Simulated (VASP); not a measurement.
# HF (P4/mmm) in VASP: relaxation of cell and atoms with PBE

Aim: the relaxation of cell and atoms of HF with PBE.

Program: VASP 6.6.1. These are calculated values, not measurements. Logs are shortened: lines on timing, memory, paths and dates and some standing lists are left out, and cuts for length are marked.

## 1. The cell of the first run

The structure is tetragonal, space group P4/mmm (No. 123). The conventional cell has a = 2.215 Å, b = 2.215 Å, c = 3.923 Å, α = 90.00°, β = 90.00°, γ = 90.00°. Within 2.1 Å of H (site symmetry 4/mmm) lie 4 F at 1.57 Å. Within 2.1 Å of F (site symmetry 4/mmm) lie 4 H at 1.57 Å.

## 2. Relaxation of cell and atoms, PBE

Input file INCAR:

```
SYSTEM = HF
  PREC = Accurate
  ENCUT = 1350
  EDIFF = 1E-7
  ISMEAR = 0
  SIGMA = 0.02
  LREAL = .False.
  LASPH = .True.
  NELM = 120
  ALGO = Normal
  ISIF = 3
  LWAVE = .False.
  LCHARG = .False.
  GGA = PE
  IBRION = 2
  NSW = 100
  EDIFFG = -0.01
  GGA_COMPAT = .False.
  NELMIN = 4
```

Input file KPOINTS:

```
regular mesh
0
Gamma
  10 10 6
  0 0 0
```

Input file POSCAR:

```
HF
1.0
    2.2153119591      0.0000000000      0.0000000000
    0.0000000000      2.2153119591      0.0000000000
    0.0000000000      0.0000000000      3.9234156163
H F
1 1
Direct
    0.5000000000      0.5000000000      0.0000000000
    0.0000000000      0.0000000000      0.0000000000
```

Potentials or basis: VASP PAW PBE potentials, release 64 (H_h, F_h).

Command:

```bash
$ cat potpaw_PBE.64/H_h/POTCAR potpaw_PBE.64/F_h/POTCAR > POTCAR
$ mpirun -np 1 vasp_std > vasp.out
```

OUTCAR:

```text
SYSTEM = HF
   PREC = Accurate
   ENCUT = 1350
   EDIFF = 1E-7
   ISMEAR = 0
   LREAL = .False.
   LASPH = .True.
   NELM = 120
   ISIF = 3
   GGA = PE
   IBRION = 2
   NSW = 100
   EDIFFG = -0.01
   NELMIN = 4

 ion  position               nearest neighbor table
   1  0.500  0.500  0.000-
   2  0.000  0.000  0.000-

  LATTYP: Found a simple tetragonal cell.
 ALAT       =     2.2153119591
 C/A-ratio  =     1.7710442993

  Lattice vectors:

 A1 = (   2.2153119591,   0.0000000000,   0.0000000000)
 A2 = (   0.0000000000,   2.2153119591,   0.0000000000)
 A3 = (   0.0000000000,   0.0000000000,   3.9234156163)

Analysis of symmetry for initial positions (statically):
=====================================================================
 Subroutine PRICEL returns:
 Original cell was already a primitive cell.

 Routine SETGRP: Setting up the symmetry group for a
 simple tetragonal supercell.

 Subroutine GETGRP returns: Found 16 space group operations
 (whereof 16 operations were pure point group operations)
 out of a pool of 16 trial point group operations.

The static configuration has the point symmetry D_4h.

Analysis of symmetry for dynamics (positions and initial velocities):
=====================================================================
 Subroutine PRICEL returns:
 Original cell was already a primitive cell.

 Routine SETGRP: Setting up the symmetry group for a
 simple tetragonal supercell.

 Subroutine GETGRP returns: Found 16 space group operations
 (whereof 16 operations were pure point group operations)
 out of a pool of 16 trial point group operations.

The dynamic configuration has the point symmetry D_4h.

 Subroutine INISYM returns: Found 16 space group operations
 (whereof 16 operations are pure point group operations),
 and found     1 'primitive' translations

----------------------------------------------------------------------------------------

                                     Primitive cell

  volume of cell :      19.2546

  direct lattice vectors                    reciprocal lattice vectors
     2.215311959  0.000000000  0.000000000     0.451403693  0.000000000  0.000000000
     0.000000000  2.215311959  0.000000000     0.000000000  0.451403693  0.000000000
     0.000000000  0.000000000  3.923415616     0.000000000  0.000000000  0.254879956

  length of vectors
     2.215311959  2.215311959  3.923415616     0.451403693  0.451403693  0.254879956

  position of ions in fractional coordinates (direct lattice)
     0.500000000  0.500000000  0.000000000
     0.000000000  0.000000000  0.000000000

  ion indices of the primitive-cell ions
   primitive index   ion index
                 1           1
                 2           2

----------------------------------------------------------------------------------------

 KPOINTS: regular mesh

Automatic generation of k-mesh.
 Grid dimensions read from file:
 generate k-points for:   10   10    6

 Generating k-lattice:

  Cartesian coordinates                     Fractional coordinates (reciprocal lattice)
     0.045140369  0.000000000  0.000000000     0.100000000  0.000000000  0.000000000
     0.000000000  0.045140369  0.000000000     0.000000000  0.100000000  0.000000000
     0.000000000  0.000000000  0.042479993     0.000000000  0.000000000  0.166666667

  Length of vectors
     0.045140369  0.045140369  0.042479993

  Shift w.r.t. Gamma in fractional coordinates (k-lattice)
     0.000000000  0.000000000  0.000000000

 Subroutine IBZKPT returns following result:
 ===========================================

 Found     84 irreducible k-points:

 Following reciprocal coordinates:
            Coordinates               Weight
  0.000000  0.000000  0.000000      1.000000
  0.100000  0.000000  0.000000      4.000000
  0.200000  0.000000  0.000000      4.000000
  0.300000  0.000000  0.000000      4.000000
  0.400000  0.000000  0.000000      4.000000
  0.500000  0.000000  0.000000      2.000000
[... 16 lines left out ...]
  0.100000  0.000000  0.166667      8.000000
  0.200000  0.000000  0.166667      8.000000
 [... further k-points ...]
   k-points           NKPTS =     84   k-points in BZ     NKDIM =     84   number of bands    NBANDS=      8
   number of dos      NEDOS =    301   number of ions     NIONS =      2
   total plane-waves  NPLWV =  37632
   dimension x,y,z NGX =    28 NGY =   28 NGZ =   48
   dimension x,y,z NGXF=    56 NGYF=   56 NGZF=   96
   ions per type =               1   1
   NGX,Y,Z   is equivalent  to a cutoff of  21.01, 21.01, 20.34 a.u.
   NGXF,Y,Z  is equivalent  to a cutoff of  42.02, 42.02, 40.68 a.u.
 SYSTEM =  HF
   PREC   = accura    normal or accurate (medium, high low for compatibility)
   ISTART =      0    job   : 0-new  1-cont  2-samecut
   ICHARG =      2    charge: 1-file 2-atom 10-const
   ISPIN  =      1    spin polarized calculation?
   LNONCOLLINEAR =      F non collinear calculations
   LSORBIT =      F    spin-orbit coupling
   LASPH  =      T    aspherical Exc in radial PAW
   ENCUT  = 1350.0 eV  99.22 Ry    9.96 a.u.   6.64  6.64 11.75*2*pi/ulx,y,z
   NELM   =    120;   NELMIN=  4; NELMDL= -5     # of ELM steps
   EDIFF  = 0.1E-06   stopping-criterion for ELM
   LREAL  =      F    real-space projection
   EDIFFG = -.1E-01   stopping-criterion for IOM
   NSW    =    100    number of steps for IOM
   IBRION =      2    ionic relax: 0-MD 1-quasi-New 2-CG
   NFREE  =      1    steps in history (QN), initial steepest desc. (CG)
   ISIF   =      3    stress and relaxation
   ISYM   =      2    0-nonsym 1-usesym 2-fastsym
   POTIM  = 0.5000    time-step for ionic-motion
   TEBEG  =    0.0;   TEEND  =   0.0 temperature during run
   PSTRESS=    0.0 pullay stress
   NELECT =       8.0000    total number of electrons
   NUPDOWN=      -1.0000    fix difference up-down
   EMIN   =  10.00;   EMAX   =-10.00  energy-range for DOS
   EFERMI =   0.00;   METHOD = LEGACY
   ISMEAR =     0;   SIGMA  =   0.02  broadening in eV -4-tet -1-fermi 0-gaus
   EFERMI_NEDOS =   21; number of points for ismear=-14 and -15
   IALGO  =     38    algorithm
   IMIX   =      4    mixing-type and parameters
     AMIX     =   0.40;   BMIX     =  1.00
     AMIX_MAG =   1.60;   BMIX_MAG =  1.00
  volume/ion in A,a.u.               =       9.63        64.97
  Fermi-wavevector in a.u.,A,eV,Ry     =   1.221594  2.308477 20.303855  1.492291
  Thomas-Fermi vector in A             =   2.356770
   LORBIT       =      0    0 simple, 1 ext, 2 COOP (PROOUT), +10 PAW based schemes
   GGA     = PE    functional components
   LHFCALC =     F    Hartree Fock is set to
   AEXX    =    0.0000 exact exchange contribution
   IVDW    =     0    specifies the selected vdW correction
   LEPSILON=     F    determine dielectric tensor
   LRPA    =     F    only Hartree local field effects (RPA)
 conjugate gradient relaxation of ions
 non-spin polarized calculation
 Gauss-broadening in eV      SIGMA  =   0.02
  energy-cutoff  :     1350.00
  volume of cell :       19.25
 maximum number of plane-waves:      2200
 NGX is ok and might be reduce to    28
   NGX = 13   NGY = 13   NGZ = 23

--------------------------------------- Ionic step        1  -------------------------------------------

 number of electron       8.0000001 magnetization

 Free energy of the ion-electron system (eV)
  ---------------------------------------------------
  ext. energy  EPLUGINS =         0.00000000
  ---------------------------------------------------
  free energy    TOTEN  =        -6.23224484 eV

  energy without entropy =       -6.23224484  energy(sigma->0) =       -6.23224484

------------------------ aborting loop because EDIFF is reached ----------------------------------------

  FORCE on cell =-STRESS in cart. coord.  units (eV):
  Direction    XX          YY          ZZ          XY          YZ          ZX
  --------------------------------------------------------------------------------------
  -------------------------------------------------------------------------------------
  Total       -0.0969918     -0.0969918     -0.0584876      0.0000000      0.0000000     -0.0000000
  in kB       -8.0707090     -8.0707090     -4.8667648      0.0000000      0.0000000     -0.0000000
  external PRESSURE =      -7.0027276 kB  Pullay stress =       0.0000000 kB

 VOLUME and BASIS-vectors are now :
 -----------------------------------------------------------------------------
  energy-cutoff  :     1350.00
  volume of cell :       19.25
      direct lattice vectors                 reciprocal lattice vectors
     2.215311959  0.000000000  0.000000000     0.451403693  0.000000000  0.000000000
     0.000000000  2.215311959  0.000000000     0.000000000  0.451403693  0.000000000
     0.000000000  0.000000000  3.923415616     0.000000000  0.000000000  0.254879956
[... 217 lines left out ...]
 POSITION                                       TOTAL-FORCE (eV/Angst)
 -----------------------------------------------------------------------------------
      1.10484      1.10484      3.77243         0.000000      0.000000      0.000000
     -0.00000      2.20968      0.00000        -0.000000     -0.000000      0.000000
 -----------------------------------------------------------------------------------
    total drift:                               -0.000000      0.000000      0.000000

  FREE ENERGIE OF THE ION-ELECTRON SYSTEM (eV)
  ---------------------------------------------------
  free  energy   TOTEN  =        -6.2343316761 eV

  energy  without entropy=       -6.2343316761  energy(sigma->0) =       -6.23433168

--------------------------------------- Ionic step        8  -------------------------------------------

 number of electron       8.0000001 magnetization

 Free energy of the ion-electron system (eV)
  ---------------------------------------------------
  ext. energy  EPLUGINS =         0.00000000
  ---------------------------------------------------
  free energy    TOTEN  =        -6.23507642 eV

  energy without entropy =       -6.23507642  energy(sigma->0) =       -6.23507642

 E-fermi :  -2.2320     XC(G=0):  -8.1840

 val. band max:       -2.4339192256   @ k =   0.5000   0.0000   0.5000
 cond. band min:       0.5266054664   @ k =   0.5000   0.5000   0.0000
 fundamental gap:      2.9605246920
 Fermi energy:        -2.2320335942

 k-point     1 :       0.0000    0.0000    0.0000
  band No.  band energies     occupation
      1     -25.2412      2.00000
      2      -5.3558      2.00000
      3      -3.0466      2.00000
      4      -3.0466      2.00000
      5       0.9404      0.00000
      6       7.4956      0.00000
      7      15.3022      0.00000
      8      23.9232      0.00000

 k-point     2 :       0.1000    0.0000    0.0000
  band No.  band energies     occupation
      1     -25.1032      2.00000
      2      -5.2481      2.00000
      3      -4.1697      2.00000
      4      -2.9910      2.00000
      5       1.8487      0.00000
      6       7.8262      0.00000
      7      15.2860      0.00000
      8      23.5152      0.00000
[... 221 lines left out ...]
 k-point    23 :       0.1000    0.0000    0.1667
  band No.  band energies     occupation
      1     -25.0960      2.00000
      2      -5.4136      2.00000
      3      -4.1534      2.00000
      4      -2.9894      2.00000
      5       2.0581      0.00000
      6       7.6970      0.00000
      7      15.8747      0.00000
      8      23.6827      0.00000

 k-point    24 :       0.2000    0.0000    0.1667
  band No.  band energies     occupation
      1     -24.7130      2.00000
      2      -6.2159      2.00000
      3      -5.0910      2.00000
      4      -2.8417      2.00000
      5       3.6453      0.00000
      6       8.4838      0.00000
      7      15.8466      0.00000
      8      22.0183      0.00000

 [... further k-points ...]

------------------------ aborting loop because EDIFF is reached ----------------------------------------

  FORCE on cell =-STRESS in cart. coord.  units (eV):
  Direction    XX          YY          ZZ          XY          YZ          ZX
  --------------------------------------------------------------------------------------
  -------------------------------------------------------------------------------------
  Total       -0.0029772     -0.0029772      0.0001902      0.0000000      0.0000000      0.0000000
  in kB       -0.2700714     -0.2700714      0.0172576      0.0000000      0.0000000      0.0000000
  external PRESSURE =      -0.1742951 kB  Pullay stress =       0.0000000 kB

 VOLUME and BASIS-vectors are now :
 -----------------------------------------------------------------------------
  energy-cutoff  :     1350.00
  volume of cell :       17.66
      direct lattice vectors                 reciprocal lattice vectors
     2.210364489 -0.000000000  0.000000000     0.452414073  0.000000000 -0.000000000
    -0.000000000  2.210364489  0.000000000     0.000000000  0.452414073 -0.000000000
     0.000000000  0.000000000  3.615006896    -0.000000000 -0.000000000  0.276624645

 POSITION                                       TOTAL-FORCE (eV/Angst)
 -----------------------------------------------------------------------------------
      1.10518      1.10518      0.00000        -0.000000     -0.000000      0.000000
      2.21036     -0.00000      0.00000         0.000000      0.000000      0.000000
 -----------------------------------------------------------------------------------
    total drift:                                0.000000     -0.000000     -0.000000

  FREE ENERGIE OF THE ION-ELECTRON SYSTEM (eV)
  ---------------------------------------------------
  free  energy   TOTEN  =        -6.2350764230 eV

  energy  without entropy=       -6.2350764230  energy(sigma->0) =       -6.23507642

 reached required accuracy - stopping structural energy minimisation
```

Wall time 2.5 min (1 thread of AMD EPYC 7R43 (Zen 3), shared host); peak memory 0.17 GiB.

What came out:

* Free energy: -6.2351 eV
* Relaxed volume: 8.83 Å³/atom
* Relaxed cell: a = 2.210 Å, b = 2.210 Å, c = 3.615 Å, α = 90.00°, β = 90.00°, γ = 90.00°
* Space group after relaxing (to 0.1 Å): P4/mmm (No. 123)
* Energy gained by relaxing: 1.4 meV/atom
* Ionic steps: 8
* Pressure after relaxing: 0.0 GPa
* Band gap on the k mesh: 2.96 eV (least direct gap 3.80 eV)

The path:
| step | energy change (eV) | largest force (eV/Å) | pressure (GPa) | volume (Å³) |
| --- | --- | --- | --- | --- |
| 1 | 0.0000 | 0.0000 | -0.70 | 19.25 |
| 2 | -0.0003 | 0.0000 | -0.18 | 19.14 |
| 3 | -0.0003 | 0.0000 | -0.07 | 19.11 |
| 4 | -0.0004 | 0.0000 | -0.08 | 19.08 |
| 5 | -0.0007 | 0.0000 | -0.07 | 18.99 |
| 6 | -0.0012 | 0.0000 | -0.08 | 18.80 |
| 7 | -0.0021 | 0.0000 | -0.07 | 18.42 |
| 8 | -0.0028 | 0.0000 | -0.02 | 17.66 |

Final structure:
```cif
data_structure
_symmetry_space_group_name_H-M 'P 1'
_symmetry_Int_Tables_number 1
_cell_length_a 2.2104
_cell_length_b 2.2104
_cell_length_c 3.6150
_cell_angle_alpha 90.000
_cell_angle_beta 90.000
_cell_angle_gamma 90.000
_cell_volume 17.66
loop_
_atom_site_label
_atom_site_type_symbol
_atom_site_fract_x
_atom_site_fract_y
_atom_site_fract_z
_atom_site_occupancy
H1 H 0.50000 0.50000 0.00000 1
F1 F 0.00000 0.00000 0.00000 1
```

A k mesh can miss the band edges.
